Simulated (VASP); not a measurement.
Wanted: the native input for a VASP 6.6.1 run.

```
Task                   : single point
Functional             : PBE
Potentials or basis    : VASP PAW PBE potentials, release 64 (Pt, Mn_pv, Si, Te)
Cutoff                 : 520 eV
k mesh                 : 7 × 7 × 7
Occupations            : fermi-dirac, width 0.1 eV
Spin                   : no spin polarisation
Dipole correction      : no
Further INCAR settings : ALGO = Normal; EDIFF = 1e-06; NBANDS = 40
```

The structure of MnSiTe4Pt2 lies in POSCAR:

```
MnSiTe4Pt2
1.0
   -3.9597980000      3.9597980000      3.2827810000
    3.9597980000     -3.9597980000      3.2827810000
    3.9597980000      3.9597980000     -3.2827810000
Pt Mn Si Te
2 1 1 4
Direct
    0.5000000000      0.0000000000      0.5000000000
    0.0000000000      0.5000000000      0.5000000000
    0.5000000000      0.5000000000      0.0000000000
    0.0000000000      0.0000000000      0.0000000000
    0.4044800000      0.4044800000      0.3457600000
    0.5955200000      0.9412800000      0.0000000000
    0.0587200000      0.0587200000      0.6542400000
    0.9412800000      0.5955200000      0.0000000000
```

These files were run (other wordings do the same):

INCAR

```
PREC     = Accurate       # precision mode
ENCUT    = 520            # plane-wave cutoff, eV
EDIFF    = 1E-6           # SCF threshold, eV
ISMEAR   = -1             # smearing method
SIGMA    = 0.1            # smearing width, eV
LREAL    = F              # projectors in reciprocal space
LASPH    = T              # aspherical terms in the spheres
NELM     = 100            # most SCF steps
ALGO     = Normal         # electronic algorithm
ISIF     = 2              # what is computed and relaxed
LWAVE    = F              # write WAVECAR
LCHARG   = T              # write CHGCAR
GGA      = PE             # functional
LELF     = T              # ELF
LVHAR    = T            
NBANDS   = 40             # bands
```

KPOINTS

```
regular mesh
0
Gamma
  7 7 7
```

Potentials or basis: VASP PAW PBE potentials, release 64 (Pt, Mn_pv, Si, Te).

Run with:

```console
$ cat potpaw_PBE.64/Pt/POTCAR potpaw_PBE.64/Mn_pv/POTCAR potpaw_PBE.64/Si/POTCAR potpaw_PBE.64/Te/POTCAR > POTCAR
$ mpirun -np 1 vasp_std > vasp.out
```

It gave:

| Property | Result |
| --- | --- |
| Pressure | -4.8 GPa |
| Largest force | 1.243 eV/Å |
| Band gap on the k mesh | zero (an odd number of electrons rules out a gap without spin polarisation) |

Caveat: the cell stands under tension; spin-orbit coupling is left out, which moves the levels of the heavy elements; the run has no spin polarisation; semilocal functionals often make such compounds metallic where correlation or magnetic order opens a gap, which also shifts bond lengths; forces of over 1 eV/Å act on the atoms, so gaps and moduli don't describe the material at rest.

It took 11 min on 1 thread of Intel Xeon 8259CL, with other jobs on the host, peak memory 0.55 GiB.
